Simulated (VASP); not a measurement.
Input of a VASP 6.6.1 run:

File POSCAR:

```
C
1.0
    0.0000000000      1.8335278668      1.7689115518
    1.8335278668      0.0000000000      1.7689115518
    1.8335278668      1.8335278668      0.0000000000
C
2
Direct
    0.0000000000      0.0000000000      0.0000000000
    0.2500000000      0.2500000000      0.2500000000
```

INCAR.step1

```
SYSTEM = C
ALGO     = Normal         ! electronic algorithm
EDIFF    = 1E-5           ! SCF threshold, eV
ENCUT    = 520            ! plane-wave cutoff, eV
GGA      = PE             ! functional
ISIF     = 2              ! what is computed and relaxed
ISMEAR   = 0              ! smearing method
LASPH    = .True.         ! aspherical terms in the spheres
LCHARG   = .False.        ! write CHGCAR
LREAL    = .False.        ! projectors in reciprocal space
LWAVE    = .True.         ! write WAVECAR
NBANDS   = 11             ! bands
NELM     = 100            ! most SCF steps
PREC     = Accurate       ! precision mode
SIGMA    = 0.01           ! smearing width, eV
```

Contents of INCAR.step2:

```
SYSTEM = C
ALGO     = Normal         ! electronic algorithm
EDIFF    = 1E-6           ! SCF threshold, eV
ENCUT    = 520            ! plane-wave cutoff, eV
GGA      = PE             ! functional
HFSCREEN = 0.2079         ! screening, 1/A
ISIF     = 2              ! what is computed and relaxed
ISMEAR   = 0              ! smearing method
ISTART   = 1            
LASPH    = .True.         ! aspherical terms in the spheres
LCHARG   = .False.        ! write CHGCAR
LHFCALC  = .True.         ! exact exchange
LREAL    = .False.        ! projectors in reciprocal space
LWAVE    = .False.        ! write WAVECAR
NBANDS   = 11             ! bands
NELM     = 100            ! most SCF steps
PREC     = Accurate       ! precision mode
PRECFOCK = Normal       
SIGMA    = 0.01           ! smearing width, eV
```

KPOINTS

```
k-points
0
Gamma
  8 8 8
  0 0 0
```

Potentials or basis: VASP PAW PBE potentials, release 64 (C).

Command:

```console
$ cat potpaw_PBE.64/C/POTCAR > POTCAR
$ cp INCAR.step1 INCAR
$ mpirun -np 1 vasp_std > vasp.out
$ cp INCAR.step2 INCAR
$ mpirun -np 1 vasp_std > vasp.out
```

(1) Predict the pressure.

(2) Predict the band gap on the k mesh.

Results:

(1) -26.6 GPa.

(2) 4.24 eV (least direct gap 6.19 eV).

Caveat: the cell differs from its parent crystal (epitaxial xy strain +3.0%); the stress differs along the axes, from -37 to -5 GPa; the PAW data sets were made with another functional, which shifts forces and pressure a little.

Timing: the HSE06 single point behind this (2 atoms in its input) took 14 min (wall time) on one MPI rank of AMD EPYC 9R45 (Zen 5). The host was shared with other jobs.
